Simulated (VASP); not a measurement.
# Ba (Pm-3m) in VASP: single point with LDA

Aim: the single point of Ba with LDA.

All numbers are computed with VASP 6.6.1; they aren't measurements. Logs are shortened: lines on timing, memory, paths and dates and some standing lists are left out, and cuts for length are marked.

### 1 The cell of the first run

It takes space group Pm-3m (No. 221, cubic). Conventional cell: a = 3.706 Å, b = 3.706 Å, c = 3.706 Å, α = 90.00°, β = 90.00°, γ = 90.00°. Within 4.9 Å of Ba (site symmetry m-3m) lie 6 Ba at 3.71 Å.

This isn't the form of Ba at room conditions, which is bcc.

### 2 Single point, LDA

INCAR reads:

```
  ALGO = Normal
  EDIFF = 1E-6
  ENCUT = 500
  GGA = CA
  GGA_COMPAT = False
  ISIF = 2
  ISMEAR = -1
  LASPH = True
  LCHARG = False
  LREAL = False
  LWAVE = False
  NBANDS = 11
  NELM = 120
  PREC = Accurate
  SIGMA = 0.1
```

KPOINTS reads:

```
k-points
0
Gamma
  6 6 6
```

POSCAR reads:

```
Ba
1.0
    3.7060588121      0.0000000000      0.0000000000
    0.0000000000      3.7060588121      0.0000000000
    0.0000000000      0.0000000000      3.7060588121
Ba
1
Direct
    0.0000000000      0.0000000000      0.0000000000
```

Potentials or basis: VASP PAW LDA potentials, release 64 (Ba_sv).

On the command line:

```sh
$ cat potpaw_LDA.64/Ba_sv/POTCAR > POTCAR
$ mpirun -np 1 vasp_std > vasp.out
```

OUTCAR:

```text
EDIFF = 1E-6
   ENCUT = 500
   GGA = CA
   ISIF = 2
   ISMEAR = -1
   LASPH = True
   LREAL = False
   NELM = 120
   PREC = Accurate

 ion  position               nearest neighbor table
   1  0.000  0.000  0.000-

  LATTYP: Found a simple cubic cell.
 ALAT       =     3.7060588121

  Lattice vectors:

 A1 = (   3.7060588121,   0.0000000000,   0.0000000000)
 A2 = (   0.0000000000,   3.7060588121,   0.0000000000)
 A3 = (   0.0000000000,   0.0000000000,   3.7060588121)

Analysis of symmetry for initial positions (statically):
=====================================================================
 Subroutine PRICEL returns:
 Original cell was already a primitive cell.

 Routine SETGRP: Setting up the symmetry group for a
 simple cubic supercell.

 Subroutine GETGRP returns: Found 48 space group operations
 (whereof 48 operations were pure point group operations)
 out of a pool of 48 trial point group operations.

The static configuration has the point symmetry O_h .

Analysis of symmetry for dynamics (positions and initial velocities):
=====================================================================
 Subroutine PRICEL returns:
 Original cell was already a primitive cell.

 Routine SETGRP: Setting up the symmetry group for a
 simple cubic supercell.

 Subroutine GETGRP returns: Found 48 space group operations
 (whereof 48 operations were pure point group operations)
 out of a pool of 48 trial point group operations.

The dynamic configuration has the point symmetry O_h .

 Subroutine INISYM returns: Found 48 space group operations
 (whereof 48 operations are pure point group operations),
 and found     1 'primitive' translations

----------------------------------------------------------------------------------------

                                     Primitive cell

  volume of cell :      50.9022

  direct lattice vectors                    reciprocal lattice vectors
     3.706058812  0.000000000  0.000000000     0.269828422  0.000000000  0.000000000
     0.000000000  3.706058812  0.000000000     0.000000000  0.269828422  0.000000000
     0.000000000  0.000000000  3.706058812     0.000000000  0.000000000  0.269828422

  length of vectors
     3.706058812  3.706058812  3.706058812     0.269828422  0.269828422  0.269828422

  position of ions in fractional coordinates (direct lattice)
     0.000000000  0.000000000  0.000000000

  ion indices of the primitive-cell ions
   primitive index   ion index
                 1           1

----------------------------------------------------------------------------------------

 KPOINTS: k-points

Automatic generation of k-mesh.
 Grid dimensions read from file:
 generate k-points for:    6    6    6

 Generating k-lattice:

  Cartesian coordinates                     Fractional coordinates (reciprocal lattice)
     0.044971404  0.000000000  0.000000000     0.166666667  0.000000000  0.000000000
     0.000000000  0.044971404  0.000000000     0.000000000  0.166666667  0.000000000
     0.000000000  0.000000000  0.044971404     0.000000000  0.000000000  0.166666667

  Length of vectors
     0.044971404  0.044971404  0.044971404

  Shift w.r.t. Gamma in fractional coordinates (k-lattice)
     0.000000000  0.000000000  0.000000000

 Subroutine IBZKPT returns following result:
 ===========================================

 Found     20 irreducible k-points:

 Following reciprocal coordinates:
            Coordinates               Weight
  0.000000  0.000000  0.000000      1.000000
  0.166667  0.000000  0.000000      6.000000
  0.333333  0.000000  0.000000      6.000000
  0.500000  0.000000  0.000000      3.000000
  0.166667  0.166667  0.000000     12.000000
  0.333333  0.166667  0.000000     24.000000
[... 12 lines left out ...]
  0.500000  0.500000  0.333333      6.000000
  0.500000  0.500000  0.500000      1.000000
   k-points           NKPTS =     20   k-points in BZ     NKDIM =     20   number of bands    NBANDS=     11
   number of dos      NEDOS =    301   number of ions     NIONS =      1
   total plane-waves  NPLWV =  21952
   dimension x,y,z NGX =    28 NGY =   28 NGZ =   28
   dimension x,y,z NGXF=    56 NGYF=   56 NGZF=   56
   ions per type =               1
   NGX,Y,Z   is equivalent  to a cutoff of  12.56, 12.56, 12.56 a.u.
   NGXF,Y,Z  is equivalent  to a cutoff of  25.12, 25.12, 25.12 a.u.
 SYSTEM =  unknown system
   PREC   = accura    normal or accurate (medium, high low for compatibility)
   ISTART =      0    job   : 0-new  1-cont  2-samecut
   ICHARG =      2    charge: 1-file 2-atom 10-const
   ISPIN  =      1    spin polarized calculation?
   LNONCOLLINEAR =      F non collinear calculations
   LSORBIT =      F    spin-orbit coupling
   LASPH  =      T    aspherical Exc in radial PAW
   ENCUT  =  500.0 eV  36.75 Ry    6.06 a.u.   6.76  6.76  6.76*2*pi/ulx,y,z
   NELM   =    120;   NELMIN=  2; NELMDL= -5     # of ELM steps
   EDIFF  = 0.1E-05   stopping-criterion for ELM
   LREAL  =      F    real-space projection
   EDIFFG = 0.1E-04   stopping-criterion for IOM
   NSW    =      0    number of steps for IOM
   IBRION =     -1    ionic relax: 0-MD 1-quasi-New 2-CG
   NFREE  =      0    steps in history (QN), initial steepest desc. (CG)
   ISIF   =      2    stress and relaxation
   ISYM   =      2    0-nonsym 1-usesym 2-fastsym
   POTIM  = 0.5000    time-step for ionic-motion
   TEBEG  =    0.0;   TEEND  =   0.0 temperature during run
   PSTRESS=    0.0 pullay stress
   NELECT =      10.0000    total number of electrons
   NUPDOWN=      -1.0000    fix difference up-down
   EMIN   =  10.00;   EMAX   =-10.00  energy-range for DOS
   EFERMI =   0.00;   METHOD = LEGACY
   ISMEAR =    -1;   SIGMA  =   0.10  broadening in eV -4-tet -1-fermi 0-gaus
   EFERMI_NEDOS =   21; number of points for ismear=-14 and -15
   IALGO  =     38    algorithm
   IMIX   =      4    mixing-type and parameters
     AMIX     =   0.40;   BMIX     =  1.00
     AMIX_MAG =   1.60;   BMIX_MAG =  1.00
  volume/ion in A,a.u.               =      50.90       343.51
  Fermi-wavevector in a.u.,A,eV,Ry     =   0.951691  1.798435 12.323005  0.905715
  Thomas-Fermi vector in A             =   2.080184
   LORBIT       =      0    0 simple, 1 ext, 2 COOP (PROOUT), +10 PAW based schemes
   GGA     = CA    functional components
   LHFCALC =     F    Hartree Fock is set to
   AEXX    =    0.0000 exact exchange contribution
   IVDW    =     0    specifies the selected vdW correction
   LEPSILON=     F    determine dielectric tensor
   LRPA    =     F    only Hartree local field effects (RPA)
 non-spin polarized calculation
  energy-cutoff  :      500.00
  volume of cell :       50.90
 maximum number of plane-waves:      1328
 NGX is ok and might be reduce to    28

 number of electron      10.0000000 magnetization

 number of electron       9.9999999 magnetization

 Free energy of the ion-electron system (eV)
  ---------------------------------------------------
  ext. energy  EPLUGINS =         0.00000000
  ---------------------------------------------------
  free energy    TOTEN  =        -1.98071115 eV

  energy without entropy =       -1.94292981  energy(sigma->0) =       -1.96182048

 E-fermi :   2.1752     XC(G=0):  -8.3184

 val. band max:        2.0926584630   @ k =   0.1667   0.0000   0.0000
 cond. band min:       2.2953939415   @ k =   0.5000   0.1667   0.1667
 fundamental gap:      0.2027354785
 Fermi energy:         2.1752018134

 k-point     1 :       0.0000    0.0000    0.0000
  band No.  band energies     occupation
      1     -26.7414      2.00000
      2     -11.3526      2.00000
      3     -11.3526      2.00000
      4     -11.3526      2.00000
      5      -0.4766      2.00000
      6       1.9437      1.82024
      7       1.9437      1.82024
      8       8.0113      0.00000
      9       8.0113      0.00000
     10       8.0113      0.00000
     11      10.8757      0.00000

 k-point     2 :       0.1667    0.0000    0.0000
  band No.  band energies     occupation
      1     -26.7110      2.00000
      2     -11.6939      2.00000
      3     -11.3229      2.00000
      4     -11.3229      2.00000
      5      -0.0033      2.00000
      6       2.0927      1.39078
      7       2.5574      0.04282
      8       6.8886      0.00000
      9       6.8886      0.00000
     10       8.0944      0.00000
     11       9.4067      0.00000

 k-point     3 :       0.3333    0.0000    0.0000
  band No.  band energies     occupation
      1     -26.6490      2.00000
      2     -12.3013      2.00000
      3     -11.2625      2.00000
      4     -11.2625      2.00000
      5       0.9263      1.99999
      6       2.4328      0.14142
      7       3.5755      0.00000
      8       5.5914      0.00000
      9       5.5914      0.00000
     10       8.2712      0.00000
     11       8.7452      0.00000

 k-point     4 :       0.5000    0.0000    0.0000
  band No.  band energies     occupation
      1     -26.6174      2.00000
      2     -12.5763      2.00000
      3     -11.2318      2.00000
      4     -11.2318      2.00000
      5       1.5495      1.99617
      6       2.6316      0.02062
      7       3.4839      0.00000
      8       5.1091      0.00000
      9       5.1091      0.00000
     10       8.3656      0.00000
     11       9.6247      0.00000

 k-point     5 :       0.1667    0.1667    0.0000
  band No.  band energies     occupation
      1     -26.6808      2.00000
      2     -11.6769      2.00000
      3     -11.6404      2.00000
      4     -11.2937      2.00000
      5       0.4633      2.00000
      6       2.4628      0.10675
      7       2.9242      0.00112
      8       5.7168      0.00000
      9       6.8092      0.00000
     10       7.2514      0.00000
     11      10.2727      0.00000
[... 155 lines left out ...]
 k-point    17 :       0.3333    0.3333    0.3333
  band No.  band energies     occupation
      1     -26.4709      2.00000
      2     -12.0723      2.00000
      3     -12.0328      2.00000
      4     -12.0328      2.00000
      5       1.8647      1.91421
      6       2.8873      0.00161
      7       2.8873      0.00161
      8       6.3755      0.00000
      9       6.3755      0.00000
     10       6.9609      0.00000
     11       8.9033      0.00000

 k-point    18 :       0.5000    0.3333    0.3333
  band No.  band energies     occupation
      1     -26.4409      2.00000
      2     -12.3024      2.00000
      3     -12.0160      2.00000
      4     -11.9914      2.00000
      5       1.7260      1.97786
      6       2.3960      0.19816
      7       2.8567      0.00219
      8       6.4806      0.00000
      9       6.9003      0.00000
     10       8.1083      0.00000
     11       9.5525      0.00000

 k-point    19 :       0.5000    0.5000    0.3333
  band No.  band energies     occupation
      1     -26.4111      2.00000
      2     -12.2568      2.00000
      3     -12.2568      2.00000
      4     -11.9626      2.00000
      5       1.5084      1.99746
      6       2.4007      0.18976
      7       2.4007      0.18976
      8       6.7983      0.00000
      9       7.2467      0.00000
     10      10.0103      0.00000
     11      10.0104      0.00000

 k-point    20 :       0.5000    0.5000    0.5000
  band No.  band energies     occupation
      1     -26.3816      2.00000
      2     -12.2127      2.00000
      3     -12.2127      2.00000
      4     -12.2127      2.00000
      5       1.8740      1.90622
      6       1.8740      1.90622
      7       1.8740      1.90622
      8       6.3149      0.00000
      9      10.1724      0.00000
     10      10.1727      0.00000
     11      10.5328      0.00000

------------------------ aborting loop because EDIFF is reached ----------------------------------------

  FORCE on cell =-STRESS in cart. coord.  units (eV):
  Direction    XX          YY          ZZ          XY          YZ          ZX
  --------------------------------------------------------------------------------------
  -------------------------------------------------------------------------------------
  Total        0.0574519      0.0574519      0.0574519     -0.0000000     -0.0000000      0.0000000
  in kB        1.8083310      1.8083310      1.8083310     -0.0000000     -0.0000000      0.0000000
  external PRESSURE =       1.8083310 kB  Pullay stress =       0.0000000 kB

 VOLUME and BASIS-vectors are now :
 -----------------------------------------------------------------------------
  energy-cutoff  :      500.00
  volume of cell :       50.90
      direct lattice vectors                 reciprocal lattice vectors
     3.706058812  0.000000000  0.000000000     0.269828422  0.000000000  0.000000000
     0.000000000  3.706058812  0.000000000     0.000000000  0.269828422  0.000000000
     0.000000000  0.000000000  3.706058812     0.000000000  0.000000000  0.269828422

 POSITION                                       TOTAL-FORCE (eV/Angst)
 -----------------------------------------------------------------------------------
      0.00000      0.00000      0.00000         0.000000      0.000000      0.000000
 -----------------------------------------------------------------------------------
    total drift:                               -0.000000      0.000000     -0.000000

  FREE ENERGIE OF THE ION-ELECTRON SYSTEM (eV)
  ---------------------------------------------------
  free  energy   TOTEN  =        -1.9807111534 eV

  energy  without entropy=       -1.9429298097  energy(sigma->0) =       -1.96182048
```

Wall time 5.2 s (1 thread of Intel Xeon 8481C, shared host); peak memory 0.14 GiB.

Results:

```
Free energy            : -1.9807 eV
Pressure               : 0.2 GPa
Band gap on the k mesh : zero (bands 5 and 6 overlap by 0.42 eV)
```

Levels at points of the mesh, in eV from the Fermi level:
```csv
k point,band 3,band 4,band 5,band 6,band 7,band 8
"(0.00, 0.00, 0.00)",-13.53,-13.53,-2.65,-0.23,-0.23,5.84
"(0.50, 0.00, 0.00)",-13.41,-13.41,-0.63,0.46,1.31,2.93
"(0.50, 0.50, 0.00)",-14.56,-13.29,-1.42,0.78,3.56,3.56
"(0.50, 0.50, 0.50)",-14.39,-14.39,-0.30,-0.30,-0.30,4.14
```

Caveat: spin-orbit coupling is left out, which moves the levels of the heavy elements.

The gap in the log of VASP goes by the Fermi energy; the results here count the filled bands.